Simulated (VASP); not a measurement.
**Si: single point with PBE**

Crystal: Si.

```
Si
1.0
     5.24840   -0.01961    0.10869
     0.01961   -5.58655   -0.01128
    -0.10869   -0.01128   -5.36251
Si
8
Direct
  0.52857 0.97359 0.98203
  0.93024 0.49304 0.01010
  0.05218 0.98236 0.49466
  0.52262 0.51865 0.53643
  0.73605 0.78555 0.74481
  0.25510 0.27867 0.76125
  0.28243 0.74476 0.23772
  0.69280 0.22338 0.23300
```

This cell differs from its parent crystal: atoms moved at random and the cell strained at random.

```yaml
Program: VASP 6.6.1
Task: single point
Functional: PBE
Potentials_or_basis: VASP PAW PBE potentials, release 64 (Si)
Cutoff: 520 eV
k_mesh: 6 × 6 × 6
Occupations: gaussian, width 0.05 eV
Spin: no spin polarisation
```

* Pressure: 6.0 GPa
* Largest force: 6.302 eV/Å
* Band gap on the k mesh: zero (bands 16 and 17 overlap by 0.33 eV)

Forces on the atoms (eV/Å):
```
Si  -5.174 -2.111 -1.452
Si   2.323 -0.264  0.104
Si  -1.454 -1.643 -0.052
Si  -1.424  2.085  2.288
Si   5.328  1.787  2.853
Si  -1.016  0.734 -0.415
Si  -1.411  1.408  0.155
Si   2.827 -1.995 -3.482
```

Stress tensor (GPa, compression positive):
```
 4.79 -0.73  0.63
-0.73  4.58  6.81
 0.63  6.81  8.73
```

Levels at points of the mesh, in eV from the Fermi level:
```
           k point  band 12  band 13  band 14  band 15  band 16  band 17  band 18  band 19  band 20  band 21
(0.00, 0.00, 0.00)    -2.80    -2.30    -1.10    -0.59    -0.51    -0.03     0.09     0.30     0.88     0.94
(0.50, 0.00, 0.00)    -3.41    -3.00    -2.48    -1.61    -1.51     0.03     0.69     2.78     2.81     3.69
(0.00, 0.50, 0.00)    -3.38    -2.59    -1.75    -1.54    -0.97     0.63     1.08     1.98     2.31     2.72
(0.50, 0.50, 0.00)    -3.64    -1.98    -1.79    -1.45    -0.85     1.64     1.68     1.99     2.35     3.18
(0.00, 0.00, 0.50)    -3.28    -2.35    -2.08    -1.91    -1.45     0.65     0.77     2.00     2.39     3.12
(0.50, 0.00, 0.50)    -3.83    -2.05    -1.42    -0.71    -0.41     1.59     2.27     2.38     2.56     3.28
(0.00, 0.50, 0.50)    -3.25    -2.60    -1.93    -1.51    -1.05     0.79     1.78     2.09     2.19     3.88
(0.50, 0.50, 0.50)    -1.59    -1.21    -0.99    -0.70    -0.10     0.66     0.99     1.00     1.17     2.07
```

Run time: 10 min on 1 thread of Oxide Virtual Turin-like Processor (shared host), peak memory 0.4 GiB.

Caveat: the cell differs from its parent crystal (atoms moved at random and the cell strained at random); the cell stands under pressure; semilocal functionals underestimate gaps, and a narrow one can read as zero; forces of over 1 eV/Å act on the atoms, so gaps and moduli don't describe the material at rest.
